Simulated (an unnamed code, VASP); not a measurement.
**One calculation of LiF, two programs**

POSCAR

```
LiF
1.0
    2.4550000000      0.0000000000      0.0000000000
    0.0000000000      2.4550000000      0.0000000000
    0.0000000000      0.0000000000      2.4550000000
Li F
1 1
Direct
    0.0000000000      0.0000000000      0.0000000000
    0.5000000000      0.5000000000      0.5000000000
```

INCAR.step1

```
ALGO = Normal ; EDIFF = 1E-4
ENCUT = 520 ; GGA = PE
ISMEAR = 0 ; LASPH = T
LCHARG = F ; LREAL = F
LWAVE = T ; NBANDS = 12
NELM = 80 ; PREC = Accurate
SIGMA = 0.02
```

The input INCAR.step2:

```
ALGO = Normal ; EDIFF = 1E-6
ENCUT = 520 ; ISIF = 2
ISMEAR = 0 ; ISTART = 1
IVDW = 12 ; LASPH = T
LCHARG = F ; LMIXTAU = T
LREAL = F ; LWAVE = F
METAGGA = R2SCAN ; NBANDS = 12
NELM = 80 ; PREC = Accurate
SIGMA = 0.02 ; VDW_A1 = 0.49484001
VDW_A2 = 5.73083694 ; VDW_S6 = 1.0
VDW_S8 = 0.78981345
```

Contents of KPOINTS:

```
k-points
0
Gamma
  10 10 10
```

Input for the unnamed code:

```yaml
crystal:
  lattice:
    - [2.455, 0.0, 0.0]
    - [0.0, 2.455, 0.0]
    - [0.0, 0.0, 2.455]
  atoms:
    - { symbol: Li, position: [0.0, 0.0, 0.0] }
    - { symbol: F, position: [0.5, 0.5, 0.5] }
basis:
  ecutwfc: 500
kpoints:
  mp_grid: { grid: [10, 10, 10] }
hamiltonian:
  xc: r2scan
  dispersion: d3bj
scf:
  occupations: { method: gaussian, width: 0.02 }
output:
  forces: true
  stress: true
  eigenvalues: true
```

Alike in both runs: task single point; functional r2SCAN; dispersion D3(BJ); k mesh 10 × 10 × 10; occupations gaussian, width 0.02 eV; no spin polarisation.

|  | VASP | unnamed code |
| --- | --- | --- |
| version | VASP 6.6.1 | unnamed code |
| potentials or method | VASP PAW PBE potentials, release 64 (Li_sv, F) | scalar-relativistic, plane waves, PAW |
| plane-wave cutoff (eV) | 520 | 500 |
| valence electrons in the cell | 10 | 10 |

|  | VASP | unnamed code | unnamed code less VASP |
| --- | --- | --- | --- |
| gap on the k mesh at the Fermi level (eV) | 9.88 | 9.62 | -0.265 |
| least direct gap on the mesh (eV) | 10.71 | 10.44 | -0.272 |

VASP's potentials were made for PBE, not for r2SCAN. The unnamed code's warnings: dispersion damping borrowed.

Noted on VASP's run: the cutoff is under 1.25 times that of the potentials, so the pressure is a little rough.

Time and hardware:

- unnamed code: 5.6 s of wall time on 1 thread of an Intel Xeon at 2.5 GHz (Skylake/Cascade Lake), started by `dft run input.yaml --threads 1 --pin off --max-ram 2560MiB --backend cpu --events-out ev --progress --plain --runs-dir out`.

Each run was timed once on a shared host, so it is rough. A time includes anything else that the run computed. The unnamed code was a development build. These times show the scale of the cost.
